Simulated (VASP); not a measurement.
# MgO5 (P6/mmm) in VASP: single point with PBE

Aim: the single point of MgO5 with PBE.

All numbers are computed with VASP 6.6.1; they aren't measurements. Logs are shortened: lines on timing, memory, paths and dates and some standing lists are left out, and cuts for length are marked.

## (1) The cell of the first run

Symmetry: P6/mmm, No. 191, hexagonal system. Conventional cell: a = 4.249 Å, b = 4.249 Å, c = 3.685 Å, α = 90.00°, β = 90.00°, γ = 120.00°. Mg (site symmetry 6/mmm) has 8 O at 1.84 to 2.45 Å within 2.5 Å. Within 2.5 Å of O (site symmetry -6m2) lie 5 O at 1.84 to 2.45 Å and 3 Mg at 2.45 Å. O (site symmetry 6/mmm) has 2 Mg at 1.84 Å and 6 O at 2.45 Å within 2.5 Å. Within 2.5 Å of O (site symmetry -6m2) lie 8 O at 1.84 to 2.45 Å.

## (2) Single point, PBE, collinear spin, ferrimagnetic start

INCAR

```
PREC = Accurate
ENCUT = 520
EDIFF = 1E-6
ISMEAR = 0
SIGMA = 0.1
LREAL = F
LASPH = T
NELM = 150
ALGO = Normal
ISIF = 2
LWAVE = F
LCHARG = T
ISPIN = 2
MAGMOM = 0 -0.35 -0.35 1.03 0.77 0.77
LORBIT = 11
GGA = PE
LELF = T
LVHAR = T
NBANDS = 29
```

KPOINTS

```
regular mesh
0
Gamma
  12 12 10
```

POSCAR

```
MgO5
1.0
    4.2491363412      0.0000000000      0.0000000000
   -2.1245681706      3.6798600156      0.0000000000
    0.0000000000      0.0000000000      3.6847802553
Mg O
1 5
Direct
    0.0000000000      0.0000000000      0.5000000000
    0.3333333333      0.6666666667      0.5000000000
    0.6666666667      0.3333333333      0.5000000000
    0.0000000000      0.0000000000      0.0000000000
    0.3333333333      0.6666666667      0.0000000000
    0.6666666667      0.3333333333      0.0000000000
```

Potentials or basis: VASP PAW PBE potentials, release 64 (Mg, O).

The run is started by

```bash
cat potpaw_PBE.64/Mg/POTCAR potpaw_PBE.64/O/POTCAR > POTCAR
mpirun -np 1 vasp_std > vasp.out
```

OUTCAR:

```text
PREC = Accurate
   ENCUT = 520
   EDIFF = 1E-6
   ISMEAR = 0
   LREAL = F
   LASPH = T
   NELM = 150
   ISIF = 2
   ISPIN = 2
   LORBIT = 11
   GGA = PE

 ion  position               nearest neighbor table
   1  0.000  0.000  0.500-   4 1.84   4 1.84   2 2.45   3 2.45   2 2.45   3 2.45   3 2.45   2 2.45

   2  0.333  0.667  0.500-   5 1.84   5 1.84   1 2.45   1 2.45   1 2.45
   3  0.667  0.333  0.500-   6 1.84   6 1.84   1 2.45   1 2.45   1 2.45
   4  0.000  0.000  0.000-   1 1.84   1 1.84
   5  0.333  0.667  0.000-   2 1.84   2 1.84
   6  0.667  0.333  0.000-   3 1.84   3 1.84

  LATTYP: Found a hexagonal cell.
 ALAT       =     4.2491363412
 C/A-ratio  =     0.8671833425

  Lattice vectors:

 A1 = (   4.2491363412,   0.0000000000,   0.0000000000)
 A2 = (  -2.1245681706,   3.6798600156,   0.0000000000)
 A3 = (   0.0000000000,   0.0000000000,   3.6847802553)

Analysis of symmetry for initial positions (statically):
=====================================================================
 Subroutine PRICEL returns:
 Original cell was already a primitive cell.

 Routine SETGRP: Setting up the symmetry group for a
 hexagonal supercell.

 Subroutine GETGRP returns: Found 24 space group operations
 (whereof 24 operations were pure point group operations)
 out of a pool of 24 trial point group operations.

The static configuration has the point symmetry D_6h.

Analysis of symmetry for dynamics (positions and initial velocities):
=====================================================================
 Subroutine PRICEL returns:
 Original cell was already a primitive cell.

 Routine SETGRP: Setting up the symmetry group for a
 hexagonal supercell.

 Subroutine GETGRP returns: Found 24 space group operations
 (whereof 24 operations were pure point group operations)
 out of a pool of 24 trial point group operations.

The dynamic configuration has the point symmetry D_6h.

Analysis of structural, dynamic, and magnetic symmetry:
=====================================================================
 Subroutine PRICEL returns:
 Original cell was already a primitive cell.

 Routine SETGRP: Setting up the symmetry group for a
 hexagonal supercell.

 Subroutine GETGRP returns: Found 24 space group operations
 (whereof 24 operations were pure point group operations)
 out of a pool of 24 trial point group operations.

The overall configuration has the point symmetry D_6h.

 Subroutine INISYM returns: Found 24 space group operations
 (whereof 24 operations are pure point group operations),
 and found     1 'primitive' translations

----------------------------------------------------------------------------------------

                                     Primitive cell

  volume of cell :      57.6161

  direct lattice vectors                    reciprocal lattice vectors
     4.249136341  0.000000000  0.000000000     0.235341942  0.135874734  0.000000000
    -2.124568171  3.679860016  0.000000000     0.000000000  0.271749468  0.000000000
     0.000000000  0.000000000  3.684780255     0.000000000  0.000000000  0.271386604

  length of vectors
     4.249136341  4.249136341  3.684780255     0.271749468  0.271749468  0.271386604

  position of ions in fractional coordinates (direct lattice)
     0.000000000  0.000000000  0.500000000
     0.333333333  0.666666667  0.500000000
     0.666666667  0.333333333  0.500000000
     0.000000000  0.000000000  0.000000000
     0.333333333  0.666666667  0.000000000
     0.666666667  0.333333333  0.000000000

  ion indices of the primitive-cell ions
   primitive index   ion index
                 1           1
                 2           2
                 3           3
                 4           4
                 5           5
                 6           6

[... 23 lines left out ...]

 Found    114 irreducible k-points:

 Following reciprocal coordinates:
            Coordinates               Weight
  0.000000  0.000000  0.000000      1.000000
  0.083333  0.000000  0.000000      6.000000
  0.166667  0.000000  0.000000      6.000000
  0.250000  0.000000  0.000000      6.000000
  0.333333  0.000000  0.000000      6.000000
  0.416667  0.000000  0.000000      6.000000
[... 16 lines left out ...]
  0.250000  0.000000  0.100000     12.000000
  0.333333  0.000000  0.100000     12.000000
 [... further k-points ...]
   k-points           NKPTS =    114   k-points in BZ     NKDIM =    114   number of bands    NBANDS=     29
   number of dos      NEDOS =    301   number of ions     NIONS =      6
   total plane-waves  NPLWV =  28672
   dimension x,y,z NGX =    32 NGY =   32 NGZ =   28
   dimension x,y,z NGXF=    64 NGYF=   64 NGZF=   56
   ions per type =               1   5
   NGX,Y,Z   is equivalent  to a cutoff of  12.52, 12.52, 12.63 a.u.
   NGXF,Y,Z  is equivalent  to a cutoff of  25.04, 25.04, 25.27 a.u.
 SYSTEM =  unknown system
   PREC   = accura    normal or accurate (medium, high low for compatibility)
   ISTART =      0    job   : 0-new  1-cont  2-samecut
   ICHARG =      2    charge: 1-file 2-atom 10-const
   ISPIN  =      2    spin polarized calculation?
   LNONCOLLINEAR =      F non collinear calculations
   LSORBIT =      F    spin-orbit coupling
   LASPH  =      T    aspherical Exc in radial PAW
   ENCUT  =  520.0 eV  38.22 Ry    6.18 a.u.   7.90  7.90  6.85*2*pi/ulx,y,z
   NELM   =    150;   NELMIN=  2; NELMDL= -5     # of ELM steps
   EDIFF  = 0.1E-05   stopping-criterion for ELM
   LREAL  =      F    real-space projection
   EDIFFG = 0.1E-04   stopping-criterion for IOM
   NSW    =      0    number of steps for IOM
   IBRION =     -1    ionic relax: 0-MD 1-quasi-New 2-CG
   NFREE  =      0    steps in history (QN), initial steepest desc. (CG)
   ISIF   =      2    stress and relaxation
   ISYM   =      2    0-nonsym 1-usesym 2-fastsym
   POTIM  = 0.5000    time-step for ionic-motion
   TEBEG  =    0.0;   TEEND  =   0.0 temperature during run
   PSTRESS=    0.0 pullay stress
   NELECT =      32.0000    total number of electrons
   NUPDOWN=      -1.0000    fix difference up-down
   EMIN   =  10.00;   EMAX   =-10.00  energy-range for DOS
   EFERMI =   0.00;   METHOD = LEGACY
   ISMEAR =     0;   SIGMA  =   0.10  broadening in eV -4-tet -1-fermi 0-gaus
   EFERMI_NEDOS =   21; number of points for ismear=-14 and -15
   IALGO  =     38    algorithm
   IMIX   =      4    mixing-type and parameters
     AMIX     =   0.40;   BMIX     =  1.00
     AMIX_MAG =   1.60;   BMIX_MAG =  1.00
  volume/ion in A,a.u.               =       9.60        64.80
  Fermi-wavevector in a.u.,A,eV,Ry     =   1.345686  2.542977 24.638382  1.810870
  Thomas-Fermi vector in A             =   2.473579
   LORBIT       =     11    0 simple, 1 ext, 2 COOP (PROOUT), +10 PAW based schemes
   GGA     = PE    functional components
   LHFCALC =     F    Hartree Fock is set to
   AEXX    =    0.0000 exact exchange contribution
   IVDW    =     0    specifies the selected vdW correction
   LEPSILON=     F    determine dielectric tensor
   LRPA    =     F    only Hartree local field effects (RPA)
 spin polarized calculation
 Gauss-broadening in eV      SIGMA  =   0.10
  energy-cutoff  :      520.00
  volume of cell :       57.62
 maximum number of plane-waves:      1596
 NGX is ok and might be reduce to    32

 number of electron      32.0000000 magnetization       1.9536406

 Free energy of the ion-electron system (eV)
  ---------------------------------------------------
  ext. energy  EPLUGINS =         0.00000000
  ---------------------------------------------------
  free energy    TOTEN  =       -23.84040073 eV

  energy without entropy =      -23.82427287  energy(sigma->0) =      -23.83233680

 E-fermi :   1.4510     XC(G=0): -10.8247

 val. band max:        1.4444757157   @ k =   0.5000   0.0000   0.5000
 cond. band min:       1.4518229376   @ k =   0.4167   0.0000   0.2000
 fundamental gap:      0.0073472220
 Fermi energy:         1.4510142979

 spin component 1

 k-point     1 :       0.0000    0.0000    0.0000
  band No.  band energies     occupation
      1     -18.7962      1.00000
      2     -16.9377      1.00000
      3     -15.8612      1.00000
      4     -13.5120      1.00000
      5     -12.3166      1.00000
      6      -5.4969      1.00000
[... 733 lines left out ...]
     27      17.5025      0.00000
     28      19.4244      0.00000

 [... further k-points ...]

 spin component 2

 k-point     1 :       0.0000    0.0000    0.0000
  band No.  band energies     occupation
      1     -18.3514      1.00000
      2     -16.5533      1.00000
      3     -14.3991      1.00000
      4     -12.8836      1.00000
      5     -11.9213      1.00000
      6      -5.3481      1.00000
[... 733 lines left out ...]
     27      17.6887      0.00000
     28      19.5552      0.00000

 [... further k-points ...]

 [bands above 28 left out]

------------------------ aborting loop because EDIFF is reached ----------------------------------------

  FORCE on cell =-STRESS in cart. coord.  units (eV):
  Direction    XX          YY          ZZ          XY          YZ          ZX
  --------------------------------------------------------------------------------------
  -------------------------------------------------------------------------------------
  Total       -0.1601856     -0.1601856     -0.0127689      0.0000000      0.0000000     -0.0000000
  in kB       -4.4544141     -4.4544141     -0.3550757      0.0000000      0.0000000     -0.0000000
  external PRESSURE =      -3.0879680 kB  Pullay stress =       0.0000000 kB

 VOLUME and BASIS-vectors are now :
 -----------------------------------------------------------------------------
  energy-cutoff  :      520.00
  volume of cell :       57.62
      direct lattice vectors                 reciprocal lattice vectors
     4.249136341  0.000000000  0.000000000     0.235341942  0.135874734  0.000000000
    -2.124568171  3.679860016  0.000000000     0.000000000  0.271749468  0.000000000
     0.000000000  0.000000000  3.684780255     0.000000000  0.000000000  0.271386604

 POSITION                                       TOTAL-FORCE (eV/Angst)
 -----------------------------------------------------------------------------------
      0.00000      0.00000      1.84239        -0.000000     -0.000000      0.000000
     -0.00000      2.45324      1.84239         0.000000      0.000000     -0.000000
      2.12457      1.22662      1.84239        -0.000000     -0.000000      0.000000
      0.00000      0.00000      0.00000        -0.000000     -0.000000      0.000000
     -0.00000      2.45324      0.00000         0.000000     -0.000000      0.000000
      2.12457      1.22662      0.00000        -0.000000      0.000000      0.000000
 -----------------------------------------------------------------------------------
    total drift:                               -0.000000      0.000000     -0.000000

  FREE ENERGIE OF THE ION-ELECTRON SYSTEM (eV)
  ---------------------------------------------------
  free  energy   TOTEN  =       -23.8404007253 eV

  energy  without entropy=      -23.8242728710  energy(sigma->0) =      -23.83233680

 total charge

# of ion       s       p       d       tot
------------------------------------------
    1        0.144   0.165   0.073   0.383
    2        1.630   3.084   0.000   4.714
    3        1.630   3.084   0.000   4.714
    4        1.604   3.287   0.000   4.890
    5        1.648   2.962   0.000   4.610
    6        1.648   2.962   0.000   4.610
--------------------------------------------------
tot          8.303  15.544   0.073  23.920

 magnetization (x)

# of ion       s       p       d       tot
------------------------------------------
    1       -0.004  -0.001   0.001  -0.004
    2       -0.001  -0.310   0.000  -0.311
    3       -0.001  -0.310   0.000  -0.311
    4        0.013   0.915   0.000   0.927
    5        0.005   0.685   0.000   0.690
    6        0.005   0.685   0.000   0.690
--------------------------------------------------
tot          0.017   1.662   0.001   1.681
```

It took 11 min on 1 thread of AMD EPYC (Zen 3), shared host; peak memory 0.35 GiB.

Results:

- Free energy: -23.8404 eV
- Pressure: -0.3 GPa
- Net moment: 1.95 μB per cell
- Site moments: Mg -0.00; O -0.31, +0.93, +0.69 (each value once) μB
- Valence electrons inside the program's atomic spheres: Mg 0.38; O 4.71, 4.89, 4.61 (each value once)
